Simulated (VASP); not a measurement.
# Be2H3O (Immm) in VASP: single point with PBE

Aim: the single point of Be2H3O with PBE.

Program: VASP 6.6.1. These are calculated values, not measurements. Logs are shortened: lines on timing, memory, paths and dates and some standing lists are left out, and cuts for length are marked.

## Step 1: The cell of the first run

The structure is orthorhombic, space group Immm (No. 71). The conventional cell has a = 2.577 Å, b = 3.102 Å, c = 8.588 Å, α = 90.00°, β = 90.00°, γ = 90.00°. Be (site symmetry mm2) has 6 H at 1.56 to 1.85 Å within 2.1 Å. Within 2.1 Å of H (site symmetry mmm) lie 2 O at 1.55 Å and 4 Be at 1.76 Å and 2 H at 2.09 Å. Within 2.1 Å of H (site symmetry mm2) lie 4 Be at 1.56 to 1.85 Å and 5 H at 2.02 to 2.09 Å. Within 2.1 Å of O (site symmetry mmm) lie 2 H at 1.55 Å.

The cell was generated, and may not be a known phase.

## Step 2: Single point, PBE

File INCAR:

```
SYSTEM = Be2H3O
PREC     = Accurate       ! precision mode
ENCUT    = 600            ! plane-wave cutoff, eV
EDIFF    = 1E-6           ! SCF threshold, eV
ISMEAR   = 0              ! smearing method
SIGMA    = 0.2            ! smearing width, eV
LREAL    = .FALSE.        ! projectors in reciprocal space
LASPH    = .TRUE.         ! aspherical terms in the spheres
NELM     = 120            ! most SCF steps
ALGO     = Normal         ! electronic algorithm
ISIF     = 2              ! what is computed and relaxed
LWAVE    = .FALSE.        ! write WAVECAR
LCHARG   = .FALSE.        ! write CHGCAR
GGA      = PE             ! functional
NBANDS   = 16             ! bands
GGA_COMPAT= .FALSE.
```

File KPOINTS:

```
Automatic mesh
0
G
  7 7 7
  0 0 0
```

File POSCAR:

```
Be2H3O
1.0
   -1.2882594589      1.5508241525      4.2939989080
    1.2882594589     -1.5508241525      4.2939989080
    1.2882594589      1.5508241525     -4.2939989080
Be H O
2 3 1
Direct
    0.6402241379      0.6402241379      0.0000000000
    0.3597758621      0.3597758621      0.0000000000
    0.5000000000      0.0000000000      0.5000000000
    0.2568387282      0.7568387282      0.5000000000
    0.7431612718      0.2431612718      0.5000000000
    0.0000000000      0.0000000000      0.0000000000
```

Potentials or basis: VASP PAW PBE potentials, release 64 (Be, H, O).

Launch:

```sh
$ cat potpaw_PBE.64/Be/POTCAR potpaw_PBE.64/H/POTCAR potpaw_PBE.64/O/POTCAR > POTCAR
$ mpirun -np 1 vasp_std > vasp.out
```

OUTCAR:

```text
SYSTEM = Be2H3O
   PREC = Accurate
   ENCUT = 600
   EDIFF = 1E-6
   ISMEAR = 0
   LREAL = .FALSE.
   LASPH = .TRUE.
   NELM = 120
   ISIF = 2
   GGA = PE

 ion  position               nearest neighbor table
   1  0.640  0.640  0.000-   5 1.56   5 1.56
   2  0.360  0.360  0.000-   4 1.56   4 1.56
   3  0.500  0.000  0.500-
   4  0.257  0.757  0.500-   2 1.56   2 1.56
   5  0.743  0.243  0.500-   1 1.56   1 1.56
   6  0.000  0.000  0.000-

  LATTYP: Found a body centered orthorhombic cell.
 ALAT       =     2.5765189178
 B/A-ratio  =     1.2038135189
 C/A-ratio  =     3.3331786375

  Lattice vectors:

 A1 = (  -1.2882594589,   1.5508241525,   4.2939989080)
 A2 = (   1.2882594589,  -1.5508241525,   4.2939989080)
 A3 = (   1.2882594589,   1.5508241525,  -4.2939989080)

Analysis of symmetry for initial positions (statically):
=====================================================================
 Subroutine PRICEL returns:
 Original cell was already a primitive cell.

 Routine SETGRP: Setting up the symmetry group for a
 body centered orthorhombic supercell.

 Subroutine GETGRP returns: Found  8 space group operations
 (whereof  8 operations were pure point group operations)
 out of a pool of  8 trial point group operations.

The static configuration has the point symmetry D_2h.

Analysis of symmetry for dynamics (positions and initial velocities):
=====================================================================
 Subroutine PRICEL returns:
 Original cell was already a primitive cell.

 Routine SETGRP: Setting up the symmetry group for a
 body centered orthorhombic supercell.

 Subroutine GETGRP returns: Found  8 space group operations
 (whereof  8 operations were pure point group operations)
 out of a pool of  8 trial point group operations.

The dynamic configuration has the point symmetry D_2h.

 Subroutine INISYM returns: Found  8 space group operations
 (whereof  8 operations are pure point group operations),
 and found     1 'primitive' translations

----------------------------------------------------------------------------------------

                                     Primitive cell

  volume of cell :      34.3153

  direct lattice vectors                    reciprocal lattice vectors
    -1.288259459  1.550824152  4.293998908     0.000000000  0.322409217  0.116441576
     1.288259459 -1.550824152  4.293998908     0.388120573  0.000000000  0.116441576
     1.288259459  1.550824152 -4.293998908     0.388120573  0.322409217  0.000000000

  length of vectors
     4.743742679  4.743742679  4.743742679     0.342791983  0.405211328  0.504564448

  position of ions in fractional coordinates (direct lattice)
     0.640224138  0.640224138  0.000000000
     0.359775862  0.359775862  0.000000000
     0.500000000  0.000000000  0.500000000
     0.256838728  0.756838728  0.500000000
     0.743161272  0.243161272  0.500000000
     0.000000000  0.000000000  0.000000000

  ion indices of the primitive-cell ions
   primitive index   ion index
                 1           1
                 2           2
                 3           3
                 4           4
                 5           5
                 6           6

----------------------------------------------------------------------------------------

 KPOINTS: Automatic mesh

Automatic generation of k-mesh.
 Grid dimensions read from file:
 generate k-points for:    7    7    7

 Generating k-lattice:

  Cartesian coordinates                     Fractional coordinates (reciprocal lattice)
     0.000000000  0.046058460  0.016634511     0.142857143 -0.000000000  0.000000000
     0.055445796  0.000000000  0.016634511    -0.000000000  0.142857143  0.000000000
     0.055445796  0.046058460  0.000000000     0.000000000  0.000000000  0.142857143

  Length of vectors
     0.048970283  0.057887333  0.072080635

  Shift w.r.t. Gamma in fractional coordinates (k-lattice)
     0.000000000  0.000000000  0.000000000

 Subroutine IBZKPT returns following result:
 ===========================================

 Found     64 irreducible k-points:

 Following reciprocal coordinates:
            Coordinates               Weight
  0.000000  0.000000  0.000000      1.000000
  0.142857  0.000000 -0.000000      4.000000
  0.285714  0.000000  0.000000      4.000000
  0.428571 -0.000000  0.000000      4.000000
  0.000000  0.142857 -0.000000      4.000000
  0.142857  0.142857  0.000000      8.000000
[... 16 lines left out ...]
 -0.428571  0.428571 -0.000000      4.000000
 -0.285714  0.428571 -0.000000      8.000000
 [... further k-points ...]
   k-points           NKPTS =     64   k-points in BZ     NKDIM =     64   number of bands    NBANDS=     16
   number of dos      NEDOS =    301   number of ions     NIONS =      6
   total plane-waves  NPLWV =  64000
   dimension x,y,z NGX =    40 NGY =   40 NGZ =   40
   dimension x,y,z NGXF=    80 NGYF=   80 NGZF=   80
   ions per type =               2   3   1
   NGX,Y,Z   is equivalent  to a cutoff of  14.02, 14.02, 14.02 a.u.
   NGXF,Y,Z  is equivalent  to a cutoff of  28.04, 28.04, 28.04 a.u.
 SYSTEM =  Be2H3O
   PREC   = accura    normal or accurate (medium, high low for compatibility)
   ISTART =      0    job   : 0-new  1-cont  2-samecut
   ICHARG =      2    charge: 1-file 2-atom 10-const
   ISPIN  =      1    spin polarized calculation?
   LNONCOLLINEAR =      F non collinear calculations
   LSORBIT =      F    spin-orbit coupling
   LASPH  =      T    aspherical Exc in radial PAW
   ENCUT  =  600.0 eV  44.10 Ry    6.64 a.u.   9.47  9.47  9.47*2*pi/ulx,y,z
   NELM   =    120;   NELMIN=  2; NELMDL= -5     # of ELM steps
   EDIFF  = 0.1E-05   stopping-criterion for ELM
   LREAL  =      F    real-space projection
   EDIFFG = 0.1E-04   stopping-criterion for IOM
   NSW    =      0    number of steps for IOM
   IBRION =     -1    ionic relax: 0-MD 1-quasi-New 2-CG
   NFREE  =      0    steps in history (QN), initial steepest desc. (CG)
   ISIF   =      2    stress and relaxation
   ISYM   =      2    0-nonsym 1-usesym 2-fastsym
   POTIM  = 0.5000    time-step for ionic-motion
   TEBEG  =    0.0;   TEEND  =   0.0 temperature during run
   PSTRESS=    0.0 pullay stress
   NELECT =      13.0000    total number of electrons
   NUPDOWN=      -1.0000    fix difference up-down
   EMIN   =  10.00;   EMAX   =-10.00  energy-range for DOS
   EFERMI =   0.00;   METHOD = LEGACY
   ISMEAR =     0;   SIGMA  =   0.20  broadening in eV -4-tet -1-fermi 0-gaus
   EFERMI_NEDOS =   21; number of points for ismear=-14 and -15
   IALGO  =     38    algorithm
   IMIX   =      4    mixing-type and parameters
     AMIX     =   0.40;   BMIX     =  1.00
     AMIX_MAG =   1.60;   BMIX_MAG =  1.00
  volume/ion in A,a.u.               =       5.72        38.60
  Fermi-wavevector in a.u.,A,eV,Ry     =   1.184568  2.238509 19.091715  1.403201
  Thomas-Fermi vector in A             =   2.320780
   LORBIT       =      0    0 simple, 1 ext, 2 COOP (PROOUT), +10 PAW based schemes
   GGA     = PE    functional components
   LHFCALC =     F    Hartree Fock is set to
   AEXX    =    0.0000 exact exchange contribution
   IVDW    =     0    specifies the selected vdW correction
   LEPSILON=     F    determine dielectric tensor
   LRPA    =     F    only Hartree local field effects (RPA)
 non-spin polarized calculation
 Gauss-broadening in eV      SIGMA  =   0.20
  energy-cutoff  :      600.00
  volume of cell :       34.32
 maximum number of plane-waves:      1159
 NGX is ok and might be reduce to    40

 number of electron      13.0000000 magnetization

 Free energy of the ion-electron system (eV)
  ---------------------------------------------------
  ext. energy  EPLUGINS =         0.00000000
  ---------------------------------------------------
  free energy    TOTEN  =       -21.12224198 eV

  energy without entropy =      -21.11529681  energy(sigma->0) =      -21.11876939

 E-fermi :   5.3703     XC(G=0): -10.6029

 val. band max:        5.3314744385   @ k =  -0.2857   0.4286   0.1429
 cond. band min:       5.4039457806   @ k =   0.4286  -0.2857   0.2857
 fundamental gap:      0.0724713421
 Fermi energy:         5.3702672995

 k-point     1 :       0.0000    0.0000    0.0000
  band No.  band energies     occupation
      1     -14.6283      2.00000
      2      -5.7096      2.00000
      3      -0.5228      2.00000
      4       0.4575      2.00000
      5       0.5382      2.00000
      6       3.3558      2.00000
[... 8 lines left out ...]
     15      21.2570      0.00000
     16      23.1270      0.00000

 k-point     2 :       0.1429    0.0000   -0.0000
  band No.  band energies     occupation
      1     -14.4761      2.00000
      2      -5.5728      2.00000
      3      -2.1383      2.00000
      4      -0.2575      2.00000
      5       2.8865      2.00000
      6       3.3666      2.00000
[... 8 lines left out ...]
     15      20.9183      0.00000
     16      23.1870      0.00000

 k-point     3 :       0.2857    0.0000    0.0000
  band No.  band energies     occupation
      1     -14.0919      2.00000
      2      -5.4531      2.00000
      3      -3.8399      2.00000
      4      -0.2351      2.00000
      5       1.1652      2.00000
      6       3.5510      2.00000
[... 8 lines left out ...]
     15      21.1308      0.00000
     16      21.7410      0.00000
[... 362 lines left out ...]
 k-point    23 :      -0.4286    0.4286   -0.0000
  band No.  band energies     occupation
      1     -12.8121      2.00000
      2      -4.5998      2.00000
      3      -1.1642      2.00000
      4      -0.6719      2.00000
      5       0.9359      2.00000
      6       1.5018      2.00000
[... 8 lines left out ...]
     15      19.3432      0.00000
     16      21.1701      0.00000

 k-point    24 :      -0.2857    0.4286   -0.0000
  band No.  band energies     occupation
      1     -13.1087      2.00000
      2      -3.7672      2.00000
      3      -1.5812      2.00000
      4      -0.5672      2.00000
      5       0.0316      2.00000
      6       1.8725      2.00000
[... 8 lines left out ...]
     15      18.5786      0.00000
     16      21.8544      0.00000

 [... further k-points ...]

------------------------ aborting loop because EDIFF is reached ----------------------------------------

  FORCE on cell =-STRESS in cart. coord.  units (eV):
  Direction    XX          YY          ZZ          XY          YZ          ZX
  --------------------------------------------------------------------------------------
  -------------------------------------------------------------------------------------
  Total       -0.1552871     -0.1632679      0.0070518      0.0000000      0.0000000      0.0000000
  in kB       -7.2503383     -7.6229567      0.3292473      0.0000000      0.0000000      0.0000000
  external PRESSURE =      -4.8480159 kB  Pullay stress =       0.0000000 kB

 VOLUME and BASIS-vectors are now :
 -----------------------------------------------------------------------------
  energy-cutoff  :      600.00
  volume of cell :       34.32
      direct lattice vectors                 reciprocal lattice vectors
    -1.288259459  1.550824152  4.293998908     0.000000000  0.322409217  0.116441576
     1.288259459 -1.550824152  4.293998908     0.388120573  0.000000000  0.116441576
     1.288259459  1.550824152 -4.293998908     0.388120573  0.322409217  0.000000000

 POSITION                                       TOTAL-FORCE (eV/Angst)
 -----------------------------------------------------------------------------------
      0.00000      0.00000      5.49824        -0.000000      0.000000      0.065925
      0.00000      0.00000      3.08975         0.000000      0.000000     -0.065925
      0.00000      1.55082      0.00000        -0.000000      0.000000      0.000000
      1.28826      0.00000      2.20573         0.000000     -0.000000      0.057354
      0.00000      1.55082      2.08827        -0.000000      0.000000     -0.057354
      0.00000      0.00000      0.00000        -0.000000      0.000000      0.000000
 -----------------------------------------------------------------------------------
    total drift:                                0.000000     -0.000000      0.000000

  FREE ENERGIE OF THE ION-ELECTRON SYSTEM (eV)
  ---------------------------------------------------
  free  energy   TOTEN  =       -21.1222419794 eV

  energy  without entropy=      -21.1152968061  energy(sigma->0) =      -21.11876939
```

It took 87 s on 1 thread of Intel Xeon 8481C, shared host; peak memory 0.24 GiB.

Results:

```yaml
Free_energy: -21.1222 eV
Pressure: -0.5 GPa
Largest_force: 0.066 eV/Å
Band_gap_on_the_k_mesh: zero (an odd number of electrons rules out a gap without spin polarisation)
```

Forces on the atoms (eV/Å):
```
Be   0.000  0.000  0.066
Be   0.000  0.000 -0.066
H    0.000  0.000  0.000
H    0.000  0.000  0.057
H    0.000  0.000 -0.057
O    0.000  0.000  0.000
```

Caveat: the k points lie up to 0.36 Å⁻¹ apart, too coarse for converged energies and pressures of a metal; an odd number of electrons without spin polarisation forces a metal; a magnetic or distorted state may lie lower.

The gap in the log of VASP goes by the Fermi energy; the results here count the filled bands.